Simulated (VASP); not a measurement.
# Pt (Fm-3m) in VASP: single point with r2SCAN+rVV10

Aim: the single point of Pt with r2SCAN+rVV10.

Program: VASP 6.6.1. These are calculated values, not measurements. Logs are shortened: lines on timing, memory, paths and dates and some standing lists are left out, and cuts for length are marked.

**1. The cell of the first run**

Symmetry: Fm-3m, No. 225, cubic system. Conventional cell: a = 3.925 Å, b = 3.925 Å, c = 3.925 Å, α = 90.00°, β = 90.00°, γ = 90.00°. Within 3.7 Å of Pt (site symmetry m-3m) lie 12 Pt at 2.78 Å.

**2. Single point, r2SCAN+rVV10**

POSCAR reads:

```
Pt
1.0
    0.0000000000      1.9623920602      1.9623920602
    1.9623920602      0.0000000000      1.9623920602
    1.9623920602      1.9623920602      0.0000000000
Pt
1
Direct
    0.0000000000      0.0000000000      0.0000000000
```

INCAR.step1 reads:

```
SYSTEM = Pt
ALGO = Normal
EDIFF = 1E-5
ENCUT = 550
GGA = PE
GGA_COMPAT = .FALSE.
ISMEAR = 0
LASPH = .TRUE.
LCHARG = .FALSE.
LREAL = .FALSE.
LWAVE = .TRUE.
NBANDS = 11
NELM = 120
PREC = Accurate
SIGMA = 0.1
```

INCAR.step2 reads:

```
SYSTEM = Pt
ALGO = Normal
BPARAM = 11.95
CPARAM = 0.0093
EDIFF = 1E-6
ENCUT = 550
GGA_COMPAT = .FALSE.
ISIF = 2
ISMEAR = 0
ISTART = 1
IVDW_NL = 2
LASPH = .TRUE.
LCHARG = .TRUE.
LELF = .TRUE.
LMIXTAU = .TRUE.
LREAL = .FALSE.
LUSE_VDW = .TRUE.
LVHAR = .TRUE.
LWAVE = .FALSE.
METAGGA = R2SCAN
NBANDS = 11
NELM = 120
PREC = Accurate
SIGMA = 0.1
```

KPOINTS reads:

```
k-points
0
G
  18 18 18
  0 0 0
```

Potentials or basis: VASP PAW PBE potentials, release 64 (Pt).

On the command line:

```
> cat potpaw_PBE.64/Pt/POTCAR > POTCAR
> cp INCAR.step1 INCAR
> mpirun -np 1 vasp_std > vasp.out
> cp INCAR.step2 INCAR
> mpirun -np 1 vasp_std > vasp.out
```

OUTCAR:

```text
SYSTEM = Pt
   BPARAM = 11.95
   EDIFF = 1E-6
   ENCUT = 550
   ISIF = 2
   ISMEAR = 0
   ISTART = 1
   IVDW_NL = 2
   LASPH = .TRUE.
   LREAL = .FALSE.
   METAGGA = R2SCAN
   NELM = 120
   PREC = Accurate

 ion  position               nearest neighbor table
   1  0.000  0.000  0.000-

  LATTYP: Found a face centered cubic cell.
 ALAT       =     3.9247841204

  Lattice vectors:

 A1 = (   0.0000000000,   1.9623920602,   1.9623920602)
 A2 = (   1.9623920602,   0.0000000000,   1.9623920602)
 A3 = (   1.9623920602,   1.9623920602,   0.0000000000)

Analysis of symmetry for initial positions (statically):
=====================================================================
 Subroutine PRICEL returns:
 Original cell was already a primitive cell.

 Routine SETGRP: Setting up the symmetry group for a
 face centered cubic supercell.

 Subroutine GETGRP returns: Found 48 space group operations
 (whereof 48 operations were pure point group operations)
 out of a pool of 48 trial point group operations.

The static configuration has the point symmetry O_h .

Analysis of symmetry for dynamics (positions and initial velocities):
=====================================================================
 Subroutine PRICEL returns:
 Original cell was already a primitive cell.

 Routine SETGRP: Setting up the symmetry group for a
 face centered cubic supercell.

 Subroutine GETGRP returns: Found 48 space group operations
 (whereof 48 operations were pure point group operations)
 out of a pool of 48 trial point group operations.

The dynamic configuration has the point symmetry O_h .

 Subroutine INISYM returns: Found 48 space group operations
 (whereof 48 operations are pure point group operations),
 and found     1 'primitive' translations

----------------------------------------------------------------------------------------

                                     Primitive cell

  volume of cell :      15.1143

  direct lattice vectors                    reciprocal lattice vectors
     0.000000000  1.962392060  1.962392060    -0.254791084  0.254791084  0.254791084
     1.962392060  0.000000000  1.962392060     0.254791084 -0.254791084  0.254791084
     1.962392060  1.962392060  0.000000000     0.254791084  0.254791084 -0.254791084

  length of vectors
     2.775241466  2.775241466  2.775241466     0.441311103  0.441311103  0.441311103

  position of ions in fractional coordinates (direct lattice)
     0.000000000  0.000000000  0.000000000

  ion indices of the primitive-cell ions
   primitive index   ion index
                 1           1

----------------------------------------------------------------------------------------

 KPOINTS: k-points

Automatic generation of k-mesh.
 Grid dimensions read from file:
 generate k-points for:   18   18   18

 Generating k-lattice:

  Cartesian coordinates                     Fractional coordinates (reciprocal lattice)
    -0.014155060  0.014155060  0.014155060     0.055555556  0.000000000  0.000000000
     0.014155060 -0.014155060  0.014155060     0.000000000  0.055555556  0.000000000
     0.014155060  0.014155060 -0.014155060     0.000000000  0.000000000  0.055555556

  Length of vectors
     0.024517283  0.024517283  0.024517283

  Shift w.r.t. Gamma in fractional coordinates (k-lattice)
     0.000000000  0.000000000  0.000000000

 Subroutine IBZKPT returns following result:
 ===========================================

 Found    195 irreducible k-points:

 Following reciprocal coordinates:
            Coordinates               Weight
  0.000000  0.000000  0.000000      1.000000
  0.055556  0.000000  0.000000      8.000000
  0.111111  0.000000  0.000000      8.000000
  0.166667  0.000000  0.000000      8.000000
  0.222222  0.000000  0.000000      8.000000
  0.277778  0.000000  0.000000      8.000000
[... 16 lines left out ...]
 -0.277778  0.055556  0.000000     24.000000
 -0.222222  0.055556  0.000000     24.000000
 [... further k-points ...]
   k-points           NKPTS =    195   k-points in BZ     NKDIM =    195   number of bands    NBANDS=     11
   number of dos      NEDOS =    301   number of ions     NIONS =      1
   total plane-waves  NPLWV =  13824
   dimension x,y,z NGX =    24 NGY =   24 NGZ =   24
   dimension x,y,z NGXF=    48 NGYF=   48 NGZF=   48
   ions per type =               1
   NGX,Y,Z   is equivalent  to a cutoff of  14.38, 14.38, 14.38 a.u.
   NGXF,Y,Z  is equivalent  to a cutoff of  28.75, 28.75, 28.75 a.u.
 SYSTEM =  Pt
   PREC   = accura    normal or accurate (medium, high low for compatibility)
   ISTART =      1    job   : 0-new  1-cont  2-samecut
   ICHARG =      0    charge: 1-file 2-atom 10-const
   ISPIN  =      1    spin polarized calculation?
   LNONCOLLINEAR =      F non collinear calculations
   LSORBIT =      F    spin-orbit coupling
   LASPH  =      T    aspherical Exc in radial PAW
   ENCUT  =  550.0 eV  40.42 Ry    6.36 a.u.   5.31  5.31  5.31*2*pi/ulx,y,z
   NELM   =    120;   NELMIN=  2; NELMDL=  0     # of ELM steps
   EDIFF  = 0.1E-05   stopping-criterion for ELM
   LREAL  =      F    real-space projection
   EDIFFG = 0.1E-04   stopping-criterion for IOM
   NSW    =      0    number of steps for IOM
   IBRION =     -1    ionic relax: 0-MD 1-quasi-New 2-CG
   NFREE  =      0    steps in history (QN), initial steepest desc. (CG)
   ISIF   =      2    stress and relaxation
   ISYM   =      2    0-nonsym 1-usesym 2-fastsym
   POTIM  = 0.5000    time-step for ionic-motion
   TEBEG  =    0.0;   TEEND  =   0.0 temperature during run
   PSTRESS=    0.0 pullay stress
   NELECT =      10.0000    total number of electrons
   NUPDOWN=      -1.0000    fix difference up-down
   EMIN   =  10.00;   EMAX   =-10.00  energy-range for DOS
   EFERMI =   0.00;   METHOD = LEGACY
   ISMEAR =     0;   SIGMA  =   0.10  broadening in eV -4-tet -1-fermi 0-gaus
   EFERMI_NEDOS =   21; number of points for ismear=-14 and -15
   IALGO  =     38    algorithm
   IMIX   =      4    mixing-type and parameters
     AMIX     =   0.40;   BMIX     =  1.00
     AMIX_MAG =   1.60;   BMIX_MAG =  1.00
  volume/ion in A,a.u.               =      15.11       102.00
  Fermi-wavevector in a.u.,A,eV,Ry     =   1.426524  2.695739 27.687454  2.034970
  Thomas-Fermi vector in A             =   2.546792
   LORBIT       =      0    0 simple, 1 ext, 2 COOP (PROOUT), +10 PAW based schemes
   METAGGA = R2SCAN    functional components
   LHFCALC =     F    Hartree Fock is set to
   AEXX    =    0.0000 exact exchange contribution
   IVDW_NL    =     2    kernel type
   BPARAM     =11.9500
   IVDW    =     0    specifies the selected vdW correction
   LEPSILON=     F    determine dielectric tensor
   LRPA    =     F    only Hartree local field effects (RPA)
 non-spin polarized calculation
 Gauss-broadening in eV      SIGMA  =   0.10
  energy-cutoff  :      550.00
  volume of cell :       15.11
 maximum number of plane-waves:       459
 NGX is ok and might be reduce to    24

 number of electron      10.0000000 magnetization

 Free energy of the ion-electron system (eV)
  ---------------------------------------------------
  ext. energy  EPLUGINS =         0.00000000
  ---------------------------------------------------
  free energy    TOTEN  =       -51.34818222 eV

  energy without entropy =      -51.33800908  energy(sigma->0) =      -51.34309565

 E-fermi :  10.9723     XC(G=0): -14.6454

 val. band max:       10.9541326395   @ k =  -0.4444   0.2778   0.0000
 cond. band min:      10.9723629845   @ k =   0.4444   0.1111   0.0000
 fundamental gap:      0.0182303450
 Fermi energy:        10.9722666191

 k-point     1 :       0.0000    0.0000    0.0000
  band No.  band energies     occupation
      1       0.4727      2.00000
      2       7.0634      2.00000
      3       7.0634      2.00000
      4       7.0634      2.00000
      5       9.2250      2.00000
      6       9.2250      2.00000
      7      26.4346      0.00000
      8      31.5910      0.00000
      9      31.5910      0.00000
     10      31.5910      0.00000
     11      37.4448      0.00000

 k-point     2 :       0.0556    0.0000    0.0000
  band No.  band energies     occupation
      1       0.6022      2.00000
      2       7.0055      2.00000
      3       7.1152      2.00000
      4       7.1152      2.00000
      5       9.1964      2.00000
      6       9.1964      2.00000
      7      26.6343      0.00000
      8      30.9197      0.00000
      9      31.7869      0.00000
     10      31.7869      0.00000
     11      38.1764      0.00000

 k-point     3 :       0.1111    0.0000    0.0000
  band No.  band energies     occupation
      1       0.9788      2.00000
      2       6.8571      2.00000
      3       7.2501      2.00000
      4       7.2501      2.00000
      5       9.1361      2.00000
      6       9.1361      2.00000
      7      27.1760      0.00000
      8      29.4823      0.00000
      9      32.3559      0.00000
     10      32.3559      0.00000
     11      38.8223      0.00000

 k-point     4 :       0.1667    0.0000    0.0000
  band No.  band energies     occupation
      1       1.5602      2.00000
      2       6.6934      2.00000
      3       7.3991      2.00000
      4       7.3991      2.00000
      5       9.1252      2.00000
      6       9.1252      2.00000
      7      27.7195      0.00000
      8      27.9517      0.00000
      9      33.2372      0.00000
     10      33.2372      0.00000
     11      37.1133      0.00000

 k-point     5 :       0.2222    0.0000    0.0000
  band No.  band energies     occupation
      1       2.2514      2.00000
      2       6.6447      2.00000
      3       7.4564      2.00000
      4       7.4564      2.00000
      5       9.2785      2.00000
      6       9.2785      2.00000
      7      25.9839      0.00000
      8      28.2788      0.00000
      9      34.2708      0.00000
     10      34.2708      0.00000
     11      35.8224      0.00000
[... 211 lines left out ...]
 k-point    21 :      -0.3889    0.0556    0.0000
  band No.  band energies     occupation
      1       3.5083      2.00000
      2       7.0004      2.00000
      3       7.1241      2.00000
      4       8.8389      2.00000
      5      10.4768      2.00000
      6      11.3033      0.00000
      7      19.0573      0.00000
      8      26.6260      0.00000
      9      30.7763      0.00000
     10      32.1226      0.00000
     11      38.6692      0.00000

 k-point    22 :      -0.3333    0.0556    0.0000
  band No.  band energies     occupation
      1       3.4318      2.00000
      2       7.1388      2.00000
      3       7.2514      2.00000
      4       7.7884      2.00000
      5       9.9818      2.00000
      6      10.7559      1.99779
      7      21.1573      0.00000
      8      27.1841      0.00000
      9      31.5382      0.00000
     10      33.6020      0.00000
     11      36.9613      0.00000

 k-point    23 :      -0.2778    0.0556    0.0000
  band No.  band energies     occupation
      1       3.1485      2.00000
      2       6.9248      2.00000
      3       7.3392      2.00000
      4       7.4068      2.00000
      5       9.4651      2.00000
      6      10.2222      2.00000
      7      23.3518      0.00000
      8      27.8875      0.00000
      9      32.4818      0.00000
     10      35.3297      0.00000
     11      35.4642      0.00000

 k-point    24 :      -0.2222    0.0556    0.0000
  band No.  band energies     occupation
      1       2.5879      2.00000
      2       6.5688      2.00000
      3       7.4555      2.00000
      4       7.5237      2.00000
      5       9.0502      2.00000
      6       9.7545      2.00000
      7      25.4176      0.00000
      8      28.3828      0.00000
      9      33.0118      0.00000
     10      34.5955      0.00000
     11      35.8141      0.00000

 [... further k-points ...]

------------------------ aborting loop because EDIFF is reached ----------------------------------------

  FORCE on cell =-STRESS in cart. coord.  units (eV):
  Direction    XX          YY          ZZ          XY          YZ          ZX
  --------------------------------------------------------------------------------------
  -------------------------------------------------------------------------------------
  Total        0.2008183      0.2008183      0.2008183      0.0000000      0.0000000      0.0000000
  in kB       21.2875947     21.2875947     21.2875947      0.0000000      0.0000000      0.0000000
  external PRESSURE =      21.2875947 kB  Pullay stress =       0.0000000 kB

 VOLUME and BASIS-vectors are now :
 -----------------------------------------------------------------------------
  energy-cutoff  :      550.00
  volume of cell :       15.11
      direct lattice vectors                 reciprocal lattice vectors
     0.000000000  1.962392060  1.962392060    -0.254791084  0.254791084  0.254791084
     1.962392060  0.000000000  1.962392060     0.254791084 -0.254791084  0.254791084
     1.962392060  1.962392060  0.000000000     0.254791084  0.254791084 -0.254791084

 POSITION                                       TOTAL-FORCE (eV/Angst)
 -----------------------------------------------------------------------------------
      0.00000      0.00000      0.00000         0.000000      0.000000      0.000000
 -----------------------------------------------------------------------------------
    total drift:                               -0.000000      0.000000     -0.000000

  FREE ENERGIE OF THE ION-ELECTRON SYSTEM (eV)
  ---------------------------------------------------
  free  energy   TOTEN  =       -51.3481822163 eV

  energy  without entropy=      -51.3380090846  energy(sigma->0) =      -51.34309565
```

Run time: 2.2 min. Hardware: 1 thread of Intel Xeon 8259CL, shared host; peak memory 0.24 GiB.

What came out:

```
Free energy            : -51.3482 eV
Pressure               : 2.1 GPa
Band gap on the k mesh : zero (bands 5 and 6 overlap by 2.37 eV)
```

Caveat: the PAW data sets were made with another functional, which shifts forces and pressure a little; spin-orbit coupling is left out, which moves the levels of the heavy elements.
